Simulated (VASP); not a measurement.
# Cr (I4_1/amd) in VASP: relaxation of cell and atoms with PBEsol

Aim: the relaxation of cell and atoms of Cr with PBEsol.

Everything below comes from runs of VASP 6.6.1. Logs are shortened: lines on timing, memory, paths and dates and some standing lists are left out, and cuts for length are marked.

### Step 1. The cell of the first run

Symmetry: I4_1/amd, No. 141, tetragonal system. Conventional cell: a = 4.436 Å, b = 4.436 Å, c = 2.413 Å, α = 90.00°, β = 90.00°, γ = 90.00°. Cr (site symmetry -4m2) has 10 Cr at 2.30 to 2.86 Å within 3.0 Å.

### Step 2. Relaxation of cell and atoms, PBEsol

The input, INCAR:

```
SYSTEM = Cr
ALGO     = Fast           ! electronic algorithm
EDIFF    = 1E-6           ! SCF threshold, eV
EDIFFG   = -0.01          ! ionic threshold
ENCUT    = 600            ! plane-wave cutoff, eV
GGA      = PS             ! functional
IBRION   = 2              ! ionic algorithm
ISIF     = 3              ! what is computed and relaxed
ISMEAR   = 0              ! smearing method
LASPH    = .True.         ! aspherical terms in the spheres
LCHARG   = .False.        ! write CHGCAR
LREAL    = .False.        ! projectors in reciprocal space
LWAVE    = .False.        ! write WAVECAR
NELM     = 100            ! most SCF steps
NSW      = 100            ! ionic steps
PREC     = Accurate       ! precision mode
SIGMA    = 0.1            ! smearing width, eV
```

The input, KPOINTS:

```
k-points
0
Gamma
  26 26 26
  0 0 0
```

The input, POSCAR:

```
Cr
1.0
   -2.2179911036      2.2179911036      1.2064254753
    2.2179911036     -2.2179911036      1.2064254753
    2.2179911036      2.2179911036     -1.2064254753
Cr
2
Direct
    0.0000000000      0.0000000000      0.0000000000
    0.7500000000      0.2500000000      0.5000000000
```

Potentials or basis: VASP PAW PBE potentials, release 64 (Cr_pv).

Run with:

```bash
$ cat potpaw_PBE.64/Cr_pv/POTCAR > POTCAR
$ mpirun -np 1 vasp_std > vasp.out
```

OUTCAR:

```text
SYSTEM = Cr
   EDIFF = 1E-6
   EDIFFG = -0.01
   ENCUT = 600
   GGA = PS
   IBRION = 2
   ISIF = 3
   ISMEAR = 0
   LASPH = .True.
   LREAL = .False.
   NELM = 100
   NSW = 100
   PREC = Accurate

 ion  position               nearest neighbor table
   1  0.000  0.000  0.000-   2 2.30   2 2.30   2 2.30   2 2.30   2 2.86   2 2.86   2 2.86   2 2.86

   2  0.750  0.250  0.500-   1 2.30   1 2.30   1 2.30   1 2.30   1 2.86   1 2.86   1 2.86   1 2.86

  LATTYP: Found a body centered tetragonal cell.
 ALAT       =     4.4359822072
 C/A-ratio  =     0.5439271029

  Lattice vectors:

 A1 = (  -2.2179911036,   2.2179911036,   1.2064254753)
 A2 = (   2.2179911036,  -2.2179911036,   1.2064254753)
 A3 = (   2.2179911036,   2.2179911036,  -1.2064254753)

Analysis of symmetry for initial positions (statically):
=====================================================================
 Subroutine PRICEL returns:
 Original cell was already a primitive cell.

 Routine SETGRP: Setting up the symmetry group for a
 body centered tetragonal supercell.

 Subroutine GETGRP returns: Found 16 space group operations
 (whereof  8 operations were pure point group operations)
 out of a pool of 16 trial point group operations.

The static configuration has the point symmetry D_2d.
 The point group associated with its full space group is D_4h.

Analysis of symmetry for dynamics (positions and initial velocities):
=====================================================================
 Subroutine PRICEL returns:
 Original cell was already a primitive cell.

 Routine SETGRP: Setting up the symmetry group for a
 body centered tetragonal supercell.

 Subroutine GETGRP returns: Found 16 space group operations
 (whereof  8 operations were pure point group operations)
 out of a pool of 16 trial point group operations.

The dynamic configuration has the point symmetry D_2d.
 The point group associated with its full space group is D_4h.

 Subroutine INISYM returns: Found 16 space group operations
 (whereof  8 operations are pure point group operations),
 and found     1 'primitive' translations

----------------------------------------------------------------------------------------

                                     Primitive cell

  volume of cell :      23.7400

  direct lattice vectors                    reciprocal lattice vectors
    -2.217991104  2.217991104  1.206425475     0.000000000  0.225429218  0.414447482
     2.217991104 -2.217991104  1.206425475     0.225429218  0.000000000  0.414447482
     2.217991104  2.217991104 -1.206425475     0.225429218  0.225429218  0.000000000

  length of vectors
     3.360718896  3.360718896  3.360718896     0.471789198  0.471789198  0.318805057

  position of ions in fractional coordinates (direct lattice)
     0.000000000  0.000000000  0.000000000
     0.750000000  0.250000000  0.500000000

  ion indices of the primitive-cell ions
   primitive index   ion index
                 1           1
                 2           2

----------------------------------------------------------------------------------------

 KPOINTS: k-points

Automatic generation of k-mesh.
 Grid dimensions read from file:
 generate k-points for:   26   26   26

 Generating k-lattice:

  Cartesian coordinates                     Fractional coordinates (reciprocal lattice)
     0.000000000  0.008670355  0.015940288     0.038461538  0.000000000  0.000000000
     0.008670355  0.000000000  0.015940288     0.000000000  0.038461538  0.000000000
     0.008670355  0.008670355  0.000000000     0.000000000  0.000000000  0.038461538

  Length of vectors
     0.018145738  0.018145738  0.012261733

  Shift w.r.t. Gamma in fractional coordinates (k-lattice)
     0.000000000  0.000000000  0.000000000

 Subroutine IBZKPT returns following result:
 ===========================================

 Found   1330 irreducible k-points:

 Following reciprocal coordinates:
            Coordinates               Weight
  0.000000  0.000000  0.000000      1.000000
  0.038462  0.000000 -0.000000      8.000000
  0.076923  0.000000 -0.000000      8.000000
  0.115385  0.000000  0.000000      8.000000
  0.153846  0.000000 -0.000000      8.000000
  0.192308  0.000000  0.000000      8.000000
[... 16 lines left out ...]
  0.346154  0.038462  0.000000     16.000000
  0.384615  0.038462  0.000000     16.000000
 [... further k-points ...]
   k-points           NKPTS =   1330   k-points in BZ     NKDIM =   1330   number of bands    NBANDS=     16
   number of dos      NEDOS =    301   number of ions     NIONS =      2
   total plane-waves  NPLWV =  21952
   dimension x,y,z NGX =    28 NGY =   28 NGZ =   28
   dimension x,y,z NGXF=    56 NGYF=   56 NGZF=   56
   ions per type =               2
   NGX,Y,Z   is equivalent  to a cutoff of  13.85, 13.85, 13.85 a.u.
   NGXF,Y,Z  is equivalent  to a cutoff of  27.70, 27.70, 27.70 a.u.
 SYSTEM =  Cr
   PREC   = accura    normal or accurate (medium, high low for compatibility)
   ISTART =      0    job   : 0-new  1-cont  2-samecut
   ICHARG =      2    charge: 1-file 2-atom 10-const
   ISPIN  =      1    spin polarized calculation?
   LNONCOLLINEAR =      F non collinear calculations
   LSORBIT =      F    spin-orbit coupling
   LASPH  =      T    aspherical Exc in radial PAW
   ENCUT  =  600.0 eV  44.10 Ry    6.64 a.u.   6.71  6.71  6.71*2*pi/ulx,y,z
   NELM   =    100;   NELMIN=  2; NELMDL= -5     # of ELM steps
   EDIFF  = 0.1E-05   stopping-criterion for ELM
   LREAL  =      F    real-space projection
   EDIFFG = -.1E-01   stopping-criterion for IOM
   NSW    =    100    number of steps for IOM
   IBRION =      2    ionic relax: 0-MD 1-quasi-New 2-CG
   NFREE  =      1    steps in history (QN), initial steepest desc. (CG)
   ISIF   =      3    stress and relaxation
   ISYM   =      2    0-nonsym 1-usesym 2-fastsym
   POTIM  = 0.5000    time-step for ionic-motion
   TEBEG  =    0.0;   TEEND  =   0.0 temperature during run
   PSTRESS=    0.0 pullay stress
   NELECT =      24.0000    total number of electrons
   NUPDOWN=      -1.0000    fix difference up-down
   EMIN   =  10.00;   EMAX   =-10.00  energy-range for DOS
   EFERMI =   0.00;   METHOD = LEGACY
   ISMEAR =     0;   SIGMA  =   0.10  broadening in eV -4-tet -1-fermi 0-gaus
   EFERMI_NEDOS =   21; number of points for ismear=-14 and -15
   IALGO  =     68    algorithm
   IMIX   =      4    mixing-type and parameters
     AMIX     =   0.40;   BMIX     =  1.00
     AMIX_MAG =   1.60;   BMIX_MAG =  1.00
  volume/ion in A,a.u.               =      11.87        80.10
  Fermi-wavevector in a.u.,A,eV,Ry     =   1.643054  3.104922 36.730655  2.699627
  Thomas-Fermi vector in A             =   2.733253
   LORBIT       =      0    0 simple, 1 ext, 2 COOP (PROOUT), +10 PAW based schemes
   GGA     = PS    functional components
   LHFCALC =     F    Hartree Fock is set to
   AEXX    =    0.0000 exact exchange contribution
   IVDW    =     0    specifies the selected vdW correction
   LEPSILON=     F    determine dielectric tensor
   LRPA    =     F    only Hartree local field effects (RPA)
 conjugate gradient relaxation of ions
 non-spin polarized calculation
 RMM-DIIS sequential band-by-band and
 Gauss-broadening in eV      SIGMA  =   0.10
  energy-cutoff  :      600.00
  volume of cell :       23.74
 maximum number of plane-waves:       805
   NGX = 13   NGY = 13   NGZ = 13

--------------------------------------- Ionic step        1  -------------------------------------------

 number of electron      23.9999997 magnetization

 Free energy of the ion-electron system (eV)
  ---------------------------------------------------
  ext. energy  EPLUGINS =         0.00000000
  ---------------------------------------------------
  free energy    TOTEN  =       -18.97794188 eV

  energy without entropy =      -18.96518302  energy(sigma->0) =      -18.97156245

------------------------ aborting loop because EDIFF is reached ----------------------------------------

  FORCE on cell =-STRESS in cart. coord.  units (eV):
  Direction    XX          YY          ZZ          XY          YZ          ZX
  --------------------------------------------------------------------------------------
  -------------------------------------------------------------------------------------
  Total       -0.0084360     -0.0084360     -0.1553638      0.0000000      0.0000000      0.0000000
  in kB       -0.5693369     -0.5693369    -10.4852891      0.0000000      0.0000000      0.0000000
  external PRESSURE =      -3.8746543 kB  Pullay stress =       0.0000000 kB
[... 129 lines left out ...]
  energy  without entropy=      -18.9656468725  energy(sigma->0) =      -18.97193994

--------------------------------------- Ionic step        5  -------------------------------------------

 number of electron      23.9999994 magnetization

 Free energy of the ion-electron system (eV)
  ---------------------------------------------------
  ext. energy  EPLUGINS =         0.00000000
  ---------------------------------------------------
  free energy    TOTEN  =       -18.97830396 eV

  energy without entropy =      -18.96579591  energy(sigma->0) =      -18.97204993

 E-fermi :  10.5953     XC(G=0): -13.5988

 val. band max:       10.5946527740   @ k =  -0.3077   0.3462   0.0769
 cond. band min:      10.5958071607   @ k =   0.1154   0.0000   0.0000
 fundamental gap:      0.0011543866
 Fermi energy:        10.5953380877

 k-point     1 :       0.0000    0.0000    0.0000
  band No.  band energies     occupation
      1     -32.7308      2.00000
      2     -32.7308      2.00000
      3     -31.8174      2.00000
      4     -31.8054      2.00000
      5     -31.7470      2.00000
      6     -31.7470      2.00000
[... 8 lines left out ...]
     15      11.7501      0.00000
     16      13.2343      0.00000
[... 420 lines left out ...]
  band No.  band energies     occupation
      1     -32.7189      2.00000
      2     -32.6391      2.00000
      3     -32.5833      2.00000
      4     -32.2395      2.00000
      5     -31.9570      2.00000
      6     -31.6962      2.00000
[... 8 lines left out ...]
     15      12.3209      0.00000
     16      13.3037      0.00000

 [... further k-points ...]

------------------------ aborting loop because EDIFF is reached ----------------------------------------

  FORCE on cell =-STRESS in cart. coord.  units (eV):
  Direction    XX          YY          ZZ          XY          YZ          ZX
  --------------------------------------------------------------------------------------
  -------------------------------------------------------------------------------------
  Total       -0.0113576     -0.0113576      0.0100799      0.0000000      0.0000000      0.0000000
  in kB       -0.7683498     -0.7683498      0.6819164      0.0000000      0.0000000      0.0000000
  external PRESSURE =      -0.2849277 kB  Pullay stress =       0.0000000 kB
[... 17 lines left out ...]
  FREE ENERGIE OF THE ION-ELECTRON SYSTEM (eV)
  ---------------------------------------------------
  free  energy   TOTEN  =       -18.9783039585 eV

  energy  without entropy=      -18.9657959096  energy(sigma->0) =      -18.97204993

 reached required accuracy - stopping structural energy minimisation
```

It took 44 min on 1 thread of Oxide Virtual Turin-like, shared host; peak memory 0.58 GiB.

Results:

```yaml
Free_energy: -18.9783 eV
Relaxed_volume: 11.84 Å³/atom
Relaxed_cell: a = 3.363 Å, b = 3.363 Å, c = 3.363 Å, α = 97.32°, β = 97.32°, γ = 138.18°
Space_group_after_relaxing_to_0.1_Å: I4_1/amd (No. 141)
Energy_gained_by_relaxing: 0.2 meV/atom
Ionic_steps: 5
Pressure_after_relaxing: 0.0 GPa
Band_gap_on_the_k_mesh: zero (bands 12 and 13 overlap by 1.98 eV)
```

The path:
| step | energy change (eV) | largest force (eV/Å) | pressure (GPa) | volume (Å³) |
| --- | --- | --- | --- | --- |
| 1 | 0.0000 | 0.0000 | -0.39 | 23.74 |
| 2 | -0.0003 | 0.0000 | 0.35 | 23.64 |
| 3 | -0.0003 | 0.0000 | 0.19 | 23.65 |
| 4 | -0.0003 | 0.0000 | 0.34 | 23.65 |
| 5 | -0.0004 | 0.0000 | -0.03 | 23.68 |

Final structure:
```
Cr
1.0
    -2.22123    2.22123    1.20003
     2.22123   -2.22123    1.20003
     2.22123    2.22123   -1.20003
Cr
2
Direct
  0.00000 0.00000 0.00000
  0.75000 0.25000 0.50000
```

Levels at points of the mesh, in eV from the Fermi level:
```
           k point  band 8  band 9  band 10  band 11  band 12  band 13  band 14  band 15  band 16
(0.00, 0.00, 0.00)   -4.78   -2.91    -2.46    -1.85     1.11     1.11     1.15     1.15     2.64
(0.50, 0.00, 0.00)   -4.01   -2.68    -1.84    -0.42    -0.23     0.17     1.22     2.18     2.21
(0.50, 0.50, 0.00)   -4.51   -2.35    -2.35    -1.09    -1.09     0.71     0.71     1.80     1.80
(0.50, 0.50, 0.50)   -3.69   -1.79    -1.79    -0.41    -0.41     0.58     0.58     1.39     1.39
```

Caveat: the PAW data sets were made with another functional, which shifts forces and pressure a little; the run has no spin polarisation.
